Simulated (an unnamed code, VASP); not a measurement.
MnO2: VASP beside the unnamed code

INCAR

```
SYSTEM = MnO2
PREC = Accurate
ENCUT = 700
EDIFF = 1E-7
ISMEAR = -1
SIGMA = 0.05
LREAL = .False.
LASPH = .True.
NELM = 200
ALGO = Normal
ISIF = 3
LWAVE = .False.
LCHARG = .False.
ISPIN = 2
MAGMOM = 4 0 0
LORBIT = 11
LMAXMIX = 4
GGA = RP
IVDW = 12
IBRION = 2
NSW = 60
EDIFFG = -0.01
GGA_COMPAT = .False.
NELMIN = 4
```

File KPOINTS:

```
Automatic mesh
0
Gamma
  11 11 6
  0 0 0
```

Contents of POSCAR:

```
MnO2
1.0
    2.8565781804      0.0000000000      0.0000000000
   -1.4282890902      2.4738692722      0.0000000000
    0.0000000000      0.0000000000      4.6013740589
Mn O
1 2
Direct
    0.0000000000      0.0000000000      0.5000000000
    0.3333333333      0.6666666667      0.7062925700
    0.6666666667      0.3333333333      0.2937074300
```

The input input.yaml:

```yaml
crystal:
  lattice:
    - [2.8565781804, 0.0, 0.0]
    - [-1.4282890902, 2.4738692722, 0.0]
    - [0.0, 0.0, 4.6013740589]
  atoms:
    - { symbol: Mn, position: [0.0, 0.0, 0.5], spin: 4.0 }
    - { symbol: O, position: [0.3333333333, 0.6666666667, 0.70629257] }
    - { symbol: O, position: [0.6666666667, 0.3333333333, 0.29370743] }
hamiltonian:
  xc: rpbe
  pseudopotentials: { kind: paw }
  dispersion: d3bj
magnetization:
  spin_polarized: true
kpoints:
  mp_grid: { grid: [11, 11, 6] }
scf:
  occupations: { method: fermi_dirac, width: 0.05 }
output:
  forces: true
  stress: true
  eigenvalues: true
  write_density: true
  write_potential: true
  elf: true
  volumetric_format: npy
relax:
  f_tol: 0.01
  max_steps: 40
  cell: { stress_tol: 0.05 }
```

Alike in both runs: task relaxation of cell and atoms; functional RPBE; dispersion D3(BJ); k mesh 11 × 11 × 6; occupations fermi-dirac, width 0.05 eV; collinear spin.

```csv
,VASP,unnamed code
version,VASP 6.6.1,unnamed code
potentials or method,"VASP PAW PBE potentials, release 64 (Mn_sv, O)",unnamed-code PAW
plane-wave cutoff (eV),700,420
valence electrons in the cell,27,27
```

```tsv
	VASP	unnamed code	unnamed code less VASP
gap on the k mesh at the Fermi level, each at its own relaxed structure (eV)	0.98	1.01	+0.035
net moment per atom (μB)	1.00	1.00	0.000
size of the moment on the site where the two differ most (μB)	2.74	2.52	-0.229
relaxed volume (Å³/atom)	10.66	10.84	+0.178
relaxed length of the cell vector where the two differ most in proportion (Å)	4.553	4.625	+0.0728
```

VASP's potentials were made for PBE, not for RPBE. Site moments also hang on the region over which each program counts them.

Noted on the unnamed code's run: odd divisions of the mesh miss points on the zone boundary, where band edges often lie, so the gap on the mesh can be too wide; the plane-wave basis is chosen anew once the cell has moved, so the energies of steps on either side of that aren't comparable.

Cost of the runs:

|  | VASP | unnamed code |
| --- | --- | --- |
| wall time | not given | 33 s |
| run on | 1 core | 1 thread |
| processor | Intel Xeon Platinum 8488C (Sapphire Rapids) | Intel Xeon at 2.3 GHz |
| launch command | `mpirun -np 1 vasp_std > vasp.out` | `dft run input.yaml --threads 1 --pin off --max-ram 3584MiB --backend cpu --events-out ev --progress --plain --runs-dir out` |

Each run was timed once on a host shared with other jobs, which can slow it. The unnamed code's time covers its whole relaxation, of 7 steps. The unnamed code was a development build. These times show the scale of the cost.
